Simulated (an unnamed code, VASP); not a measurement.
## Two plane-wave programs on BeH2

File INCAR:

```
SYSTEM = BeH2
PREC     = Accurate       ! precision mode
ENCUT    = 600            ! plane-wave cutoff, eV
EDIFF    = 1E-7           ! SCF threshold, eV
ISMEAR   = 0              ! smearing method
SIGMA    = 0.15           ! smearing width, eV
LREAL    = .FALSE.        ! projectors in reciprocal space
LASPH    = .TRUE.         ! aspherical terms in the spheres
NELM     = 120            ! most SCF steps
ALGO     = Normal         ! electronic algorithm
ISIF     = 3              ! what is computed and relaxed
LWAVE    = .FALSE.        ! write WAVECAR
LCHARG   = .FALSE.        ! write CHGCAR
GGA      = PE             ! functional
IBRION   = 2              ! ionic algorithm
NSW      = 36             ! ionic steps
EDIFFG   = -0.08          ! ionic threshold
GGA_COMPAT= .FALSE.      
NELMIN   = 4
```

KPOINTS

```
Automatic mesh
0
G
  5 5 2
  0 0 0
```

The input POSCAR:

```
BeH2
1.0
    4.2049780400     -1.2357116100      0.0000000000
    4.2049780400      1.2357116100      0.0000000000
   -2.4297430200      0.0000000000      5.8373521200
Be H
2 4
Direct
    0.8056773400      0.8056773400      0.4313315300
    0.1943226600      0.1943226600      0.5686684700
    0.1650712000      0.1650712000      0.1108774500
    0.4840176300      0.4840176300      0.3027883600
    0.5159823700      0.5159823700      0.6972116400
    0.8349288000      0.8349288000      0.8891225500
```

Input for the unnamed code:

```yaml
crystal:
  lattice:
    - [4.20497804, -1.23571161, 0.0]
    - [4.20497804, 1.23571161, 0.0]
    - [-2.42974302, 0.0, 5.83735212]
  atoms:
    - { symbol: Be, position: [0.80567734, 0.80567734, 0.43133153] }
    - { symbol: Be, position: [0.19432266, 0.19432266, 0.56866847] }
    - { symbol: H, position: [0.1650712, 0.1650712, 0.11087745] }
    - { symbol: H, position: [0.48401763, 0.48401763, 0.30278836] }
    - { symbol: H, position: [0.51598237, 0.51598237, 0.69721164] }
    - { symbol: H, position: [0.8349288, 0.8349288, 0.88912255] }
basis:
  ecutwfc: 420
kpoints:
  mp_grid: { grid: [5, 5, 2] }
hamiltonian:
  xc: pbe
scf:
  occupations: { method: gaussian, width: 0.15 }
  lower_state_search: "off"
output:
  forces: true
  stress: true
  eigenvalues: true
relax:
  adjacent_minimum: "off"
  f_tol: 0.08
  max_steps: 16
  cell: { stress_tol: 0.8 }
```

Change from the starting cell: species swapped into the Sr2Mg type (C2/m, No. 12).

Alike in both runs: task relaxation of cell and atoms; functional PBE; k mesh 5 × 5 × 2; occupations gaussian, width 0.15 eV; no spin polarisation.

|  | VASP | unnamed code |
| --- | --- | --- |
| version | VASP 6.6.1 | unnamed code |
| potentials or method | VASP PAW PBE potentials, release 64 (Be, H), cutoff 600 eV | scalar-relativistic, plane waves, PAW |
| valence electrons in the cell | 8 | 8 |

VASP gave:

```
gap on the k mesh at the Fermi level, each at its own relaxed structure (eV) : 0.23
relaxed volume (Å³/atom)                                                     : 7.88
relaxed cell length with the largest relative difference (Å)                 : 4.479
```

What did the unnamed code give for the same quantities?

gap on the k mesh at the Fermi level, each at its own relaxed structure (eV): 2.41; relaxed volume (Å³/atom): 9.79; relaxed cell length with the largest relative difference (Å): 4.698.

One of these differences is far larger than is usual between the two programs; its cause wasn't traced.

The k mesh is coarse, so the values compare programs but aren't converged. Noted on VASP's run: the volume moved by over 15 %.

Cost of the runs:

|  | unnamed code | VASP |
| --- | --- | --- |
| wall time | 9.7 s | not given |
| run on | 1 thread | 1 core |
| processor | Intel Xeon 6975P-C (Granite Rapids) | Intel Xeon 8259CL |
| launch command | `dft run input.yaml --threads 1 --pin off --max-ram 2560MiB --backend cpu --events-out ev --progress --plain --runs-dir out` | `mpirun -np 1 vasp_std > vasp.out` |

Each run was timed once on a shared host, so it is rough. The unnamed code's time covers its whole relaxation, of 15 steps. The unnamed code was a development build.
